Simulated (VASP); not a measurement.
# TiGeRu4 (P-6m2) in VASP: single point with PBE

Aim: the single point of TiGeRu4 with PBE.

Everything below comes from runs of VASP 6.6.1. Logs are shortened: lines on timing, memory, paths and dates and some standing lists are left out, and cuts for length are marked.

### Step 1. The cell of the first run

It takes space group P-6m2 (No. 187, hexagonal). Conventional cell: a = 2.829 Å, b = 2.829 Å, c = 12.531 Å, α = 90.00°, β = 90.00°, γ = 120.00°. Within 3.6 Å of Ti (site symmetry -6m2) lie 6 Ru at 2.71 Å and 6 Ti at 2.83 Å. Ge (site symmetry -6m2) has 6 Ru at 2.55 Å and 6 Ge at 2.83 Å within 3.4 Å. Ru (site symmetry 3m) has 3 Ge at 2.55 Å and 9 Ru at 2.69 to 2.83 Å within 3.4 Å. Ru (site symmetry 3m) has 9 Ru at 2.69 to 2.83 Å and 3 Ti at 2.71 Å within 3.6 Å.

The cell was generated, and may not be a known phase.

### Step 2. Single point, PBE

The input, INCAR:

```
  PREC = Accurate
  ENCUT = 500
  EDIFF = 1E-6
  ISMEAR = 0
  SIGMA = 0.2
  LREAL = F
  LASPH = T
  NELM = 120
  ALGO = Normal
  ISIF = 2
  LWAVE = F
  LCHARG = F
  GGA = PE
  NBANDS = 50
  GGA_COMPAT = F
```

The input, KPOINTS:

```
Automatic mesh
0
Gamma
  6 6 2
```

The input, POSCAR:

```
TiGeRu4
1.0
    2.8294057216      0.0000000029      0.0000000000
   -1.4147028633      2.4503372311      0.0000000000
    0.0000000000      0.0000000000     12.5309879549
Ti Ge Ru
1 1 4
Direct
    0.3333333333      0.6666666667      0.5000000000
    0.3333333333      0.6666666667      0.0000000000
    0.0000000000      0.0000000000      0.1563227414
    0.6666666667      0.3333333333      0.3271787578
    0.6666666667      0.3333333333      0.6728212422
    0.0000000000      0.0000000000      0.8436772586
```

Potentials or basis: VASP PAW PBE potentials, release 64 (Ti_sv, Ge_d, Ru_pv).

The run is started by

```bash
$ cat potpaw_PBE.64/Ti_sv/POTCAR potpaw_PBE.64/Ge_d/POTCAR potpaw_PBE.64/Ru_pv/POTCAR > POTCAR
$ mpirun -np 1 vasp_std > vasp.out
```

OUTCAR:

```text
PREC = Accurate
   ENCUT = 500
   EDIFF = 1E-6
   ISMEAR = 0
   LREAL = F
   LASPH = T
   NELM = 120
   ISIF = 2
   GGA = PE

 ion  position               nearest neighbor table
   1  0.333  0.667  0.500-   4 2.71   5 2.71   4 2.71   5 2.71   4 2.71   5 2.71
   2  0.333  0.667  0.000-   3 2.55   6 2.55   3 2.55   6 2.55   3 2.55   6 2.55
   3  0.000  0.000  0.156-   2 2.55   2 2.55   2 2.55   4 2.69   4 2.69   4 2.69
   4  0.667  0.333  0.327-   3 2.69   3 2.69   3 2.69   1 2.71   1 2.71   1 2.71
   5  0.667  0.333  0.673-   6 2.69   6 2.69   6 2.69   1 2.71   1 2.71   1 2.71
   6  0.000  0.000  0.844-   2 2.55   2 2.55   2 2.55   5 2.69   5 2.69   5 2.69

  LATTYP: Found a hexagonal cell.
 ALAT       =     2.8294057216
 C/A-ratio  =     4.4288409609

  Lattice vectors:

 A1 = (   2.8294057216,   0.0000000029,   0.0000000000)
 A2 = (  -1.4147028633,   2.4503372311,   0.0000000000)
 A3 = (   0.0000000000,   0.0000000000,  12.5309879549)

Analysis of symmetry for initial positions (statically):
=====================================================================
 Subroutine PRICEL returns:
 Original cell was already a primitive cell.

 Routine SETGRP: Setting up the symmetry group for a
 hexagonal supercell.

 Subroutine GETGRP returns: Found 12 space group operations
 (whereof 12 operations were pure point group operations)
 out of a pool of 24 trial point group operations.

The static configuration has the point symmetry D_3h.

Analysis of symmetry for dynamics (positions and initial velocities):
=====================================================================
 Subroutine PRICEL returns:
 Original cell was already a primitive cell.

 Routine SETGRP: Setting up the symmetry group for a
 hexagonal supercell.

 Subroutine GETGRP returns: Found 12 space group operations
 (whereof 12 operations were pure point group operations)
 out of a pool of 24 trial point group operations.

The dynamic configuration has the point symmetry D_3h.

 Subroutine INISYM returns: Found 12 space group operations
 (whereof 12 operations are pure point group operations),
 and found     1 'primitive' translations

----------------------------------------------------------------------------------------

                                     Primitive cell

  volume of cell :      86.8773

  direct lattice vectors                    reciprocal lattice vectors
     2.829405722  0.000000003  0.000000000     0.353431108  0.204053546  0.000000000
    -1.414702863  2.450337231  0.000000000    -0.000000000  0.408107091  0.000000000
     0.000000000  0.000000000 12.530987955     0.000000000  0.000000000  0.079802168

  length of vectors
     2.829405722  2.829405722 12.530987955     0.408107091  0.408107091  0.079802168

  position of ions in fractional coordinates (direct lattice)
     0.333333333  0.666666667  0.500000000
     0.333333333  0.666666667  0.000000000
     0.000000000  0.000000000  0.156322741
     0.666666667  0.333333333  0.327178758
     0.666666667  0.333333333  0.672821242
     0.000000000  0.000000000  0.843677259

  ion indices of the primitive-cell ions
   primitive index   ion index
                 1           1
                 2           2
                 3           3
                 4           4
                 5           5
                 6           6

----------------------------------------------------------------------------------------

 KPOINTS: Automatic mesh

Automatic generation of k-mesh.
 Grid dimensions read from file:
 generate k-points for:    6    6    2

 Generating k-lattice:

  Cartesian coordinates                     Fractional coordinates (reciprocal lattice)
     0.058905185  0.034008924  0.000000000     0.166666667  0.000000000  0.000000000
    -0.000000000  0.068017849  0.000000000     0.000000000  0.166666667  0.000000000
     0.000000000  0.000000000  0.039901084     0.000000000  0.000000000  0.500000000

  Length of vectors
     0.068017849  0.068017849  0.039901084

  Shift w.r.t. Gamma in fractional coordinates (k-lattice)
     0.000000000  0.000000000  0.000000000

 Subroutine IBZKPT returns following result:
 ===========================================

 Found     14 irreducible k-points:

 Following reciprocal coordinates:
            Coordinates               Weight
  0.000000  0.000000  0.000000      1.000000
  0.166667 -0.000000  0.000000      6.000000
  0.333333 -0.000000  0.000000      6.000000
  0.500000  0.000000  0.000000      3.000000
  0.166667  0.166667  0.000000      6.000000
  0.333333  0.166667  0.000000     12.000000
  0.333333  0.333333  0.000000      2.000000
  0.000000  0.000000  0.500000      1.000000
  0.166667 -0.000000  0.500000      6.000000
  0.333333 -0.000000  0.500000      6.000000
  0.500000  0.000000  0.500000      3.000000
  0.166667  0.166667  0.500000      6.000000
  0.333333  0.166667  0.500000     12.000000
  0.333333  0.333333  0.500000      2.000000
   k-points           NKPTS =     14   k-points in BZ     NKDIM =     14   number of bands    NBANDS=     50
   number of dos      NEDOS =    301   number of ions     NIONS =      6
   total plane-waves  NPLWV =  55296
   dimension x,y,z NGX =    24 NGY =   24 NGZ =   96
   dimension x,y,z NGXF=    48 NGYF=   48 NGZF=  192
   ions per type =               1   1   4
   NGX,Y,Z   is equivalent  to a cutoff of  14.10, 14.10, 12.74 a.u.
   NGXF,Y,Z  is equivalent  to a cutoff of  28.20, 28.20, 25.47 a.u.
 SYSTEM =  unknown system
   PREC   = accura    normal or accurate (medium, high low for compatibility)
   ISTART =      0    job   : 0-new  1-cont  2-samecut
   ICHARG =      2    charge: 1-file 2-atom 10-const
   ISPIN  =      1    spin polarized calculation?
   LNONCOLLINEAR =      F non collinear calculations
   LSORBIT =      F    spin-orbit coupling
   LASPH  =      T    aspherical Exc in radial PAW
   ENCUT  =  500.0 eV  36.75 Ry    6.06 a.u.   5.16  5.16 22.85*2*pi/ulx,y,z
   NELM   =    120;   NELMIN=  2; NELMDL= -5     # of ELM steps
   EDIFF  = 0.1E-05   stopping-criterion for ELM
   LREAL  =      F    real-space projection
   EDIFFG = 0.1E-04   stopping-criterion for IOM
   NSW    =      0    number of steps for IOM
   IBRION =     -1    ionic relax: 0-MD 1-quasi-New 2-CG
   NFREE  =      0    steps in history (QN), initial steepest desc. (CG)
   ISIF   =      2    stress and relaxation
   ISYM   =      2    0-nonsym 1-usesym 2-fastsym
   POTIM  = 0.5000    time-step for ionic-motion
   TEBEG  =    0.0;   TEEND  =   0.0 temperature during run
   PSTRESS=    0.0 pullay stress
   NELECT =      82.0000    total number of electrons
   NUPDOWN=      -1.0000    fix difference up-down
   EMIN   =  10.00;   EMAX   =-10.00  energy-range for DOS
   EFERMI =   0.00;   METHOD = LEGACY
   ISMEAR =     0;   SIGMA  =   0.20  broadening in eV -4-tet -1-fermi 0-gaus
   EFERMI_NEDOS =   21; number of points for ismear=-14 and -15
   IALGO  =     38    algorithm
   IMIX   =      4    mixing-type and parameters
     AMIX     =   0.40;   BMIX     =  1.00
     AMIX_MAG =   1.60;   BMIX_MAG =  1.00
  volume/ion in A,a.u.               =      14.48        97.71
  Fermi-wavevector in a.u.,A,eV,Ry     =   1.605871  3.034656 35.086998  2.578822
  Thomas-Fermi vector in A             =   2.702149
   LORBIT       =      0    0 simple, 1 ext, 2 COOP (PROOUT), +10 PAW based schemes
   GGA     = PE    functional components
   LHFCALC =     F    Hartree Fock is set to
   AEXX    =    0.0000 exact exchange contribution
   IVDW    =     0    specifies the selected vdW correction
   LEPSILON=     F    determine dielectric tensor
   LRPA    =     F    only Hartree local field effects (RPA)
 non-spin polarized calculation
 Gauss-broadening in eV      SIGMA  =   0.20
  energy-cutoff  :      500.00
  volume of cell :       86.88
 maximum number of plane-waves:      2220
 NGX is ok and might be reduce to    24
   NGX = 11   NGY = 11   NGZ = 45

 number of electron      82.0000002 magnetization

 Free energy of the ion-electron system (eV)
  ---------------------------------------------------
  ext. energy  EPLUGINS =         0.00000000
  ---------------------------------------------------
  free energy    TOTEN  =       -49.10226099 eV

  energy without entropy =      -48.98509836  energy(sigma->0) =      -49.04367967

 E-fermi :  11.2070     XC(G=0): -13.3087

 val. band max:       11.1538580321   @ k =   0.3333  -0.0000   0.0000
 cond. band min:      11.2285668399   @ k =   0.3333   0.3333   0.0000
 fundamental gap:      0.0747088078
 Fermi energy:        11.2069810975

 k-point     1 :       0.0000    0.0000    0.0000
  band No.  band energies     occupation
      1     -45.6108      2.00000
      2     -31.8047      2.00000
      3     -31.8015      2.00000
      4     -31.3824      2.00000
      5     -31.3824      2.00000
      6     -31.3822      2.00000
[... 42 lines left out ...]
     49      12.7012      0.00000
     50      12.7012      0.00000

 k-point     2 :       0.1667   -0.0000    0.0000
  band No.  band energies     occupation
      1     -45.5828      2.00000
      2     -31.7753      2.00000
      3     -31.7715      2.00000
      4     -31.5268      2.00000
      5     -31.5268      2.00000
      6     -31.4172      2.00000
[... 42 lines left out ...]
     49      13.1686      0.00000
     50      13.4083      0.00000

 k-point     3 :       0.3333   -0.0000    0.0000
  band No.  band energies     occupation
      1     -45.5264      2.00000
      2     -31.7887      2.00000
      3     -31.7875      2.00000
      4     -31.7586      2.00000
      5     -31.7572      2.00000
      6     -31.5285      2.00000
[... 572 lines left out ...]
     49      14.1795      0.00000
     50      14.2619      0.00000

 k-point    14 :       0.3333    0.3333    0.5000
  band No.  band energies     occupation
      1     -45.4838      2.00000
      2     -31.7578      2.00000
      3     -31.7573      2.00000
      4     -31.7559      2.00000
      5     -31.7537      2.00000
      6     -31.7449      2.00000
[... 42 lines left out ...]
     49      14.1259      0.00000
     50      16.3153      0.00000

------------------------ aborting loop because EDIFF is reached ----------------------------------------

  FORCE on cell =-STRESS in cart. coord.  units (eV):
  Direction    XX          YY          ZZ          XY          YZ          ZX
  --------------------------------------------------------------------------------------
  -------------------------------------------------------------------------------------
  Total       -0.0266967     -0.0266967      0.3749016     -0.0000000      0.0000000     -0.0000000
  in kB       -0.4923357     -0.4923357      6.9138746     -0.0000000      0.0000000     -0.0000000
  external PRESSURE =       1.9764011 kB  Pullay stress =       0.0000000 kB

 VOLUME and BASIS-vectors are now :
 -----------------------------------------------------------------------------
  energy-cutoff  :      500.00
  volume of cell :       86.88
      direct lattice vectors                 reciprocal lattice vectors
     2.829405722  0.000000003  0.000000000     0.353431108  0.204053546  0.000000000
    -1.414702863  2.450337231  0.000000000    -0.000000000  0.408107091  0.000000000
     0.000000000  0.000000000 12.530987955     0.000000000  0.000000000  0.079802168

 POSITION                                       TOTAL-FORCE (eV/Angst)
 -----------------------------------------------------------------------------------
     -0.00000      1.63356      6.26549        -0.000000      0.000000      0.000000
     -0.00000      1.63356      0.00000         0.000000     -0.000000      0.000000
      0.00000      0.00000      1.95888         0.000000      0.000000      0.039092
      1.41470      0.81678      4.09987        -0.000000      0.000000     -0.010080
      1.41470      0.81678      8.43111        -0.000000      0.000000      0.010080
      0.00000      0.00000     10.57211         0.000000      0.000000     -0.039092
 -----------------------------------------------------------------------------------
    total drift:                                0.000000     -0.000000      0.000000

  FREE ENERGIE OF THE ION-ELECTRON SYSTEM (eV)
  ---------------------------------------------------
  free  energy   TOTEN  =       -49.1022609853 eV

  energy  without entropy=      -48.9850983572  energy(sigma->0) =      -49.04367967
```

It took 2 min on 1 thread of Intel Xeon 8481C, shared host; peak memory 0.24 GiB.

What came out:

- Free energy: -49.1023 eV
- Pressure: 0.2 GPa
- Largest force: 0.039 eV/Å
- Band gap on the k mesh: zero (bands 41 and 42 overlap by 1.44 eV)

Forces in eV/Å, atoms in the order of the input:
```
Ti   0.000  0.000  0.000
Ge   0.000  0.000  0.000
Ru   0.000  0.000  0.039
Ru   0.000  0.000 -0.010
Ru   0.000  0.000  0.010
Ru   0.000  0.000 -0.039
```

Levels at points of the mesh, in eV from the Fermi level:
```
           k point  band 37  band 38  band 39  band 40  band 41  band 42  band 43  band 44  band 45  band 46
(0.00, 0.00, 0.00)    -2.07    -1.53    -0.75    -0.75    -0.53    -0.53     0.06     0.06     0.17     0.30
(0.50, 0.00, 0.00)    -0.84    -0.23    -0.18    -0.12     0.43     1.08     1.09     1.30     1.32     2.54
(0.00, 0.00, 0.50)    -2.12    -1.16    -0.72    -0.72    -0.58    -0.58     0.18     0.18     0.20     0.20
(0.50, 0.00, 0.50)    -0.62    -0.51     0.20     0.61     0.73     1.09     1.09     1.30     1.33     1.79
```

Caveat: the k points lie up to 0.43 Å⁻¹ apart, too coarse for converged energies and pressures of a metal.

The gap in the log of VASP goes by the Fermi energy; the results here count the filled bands.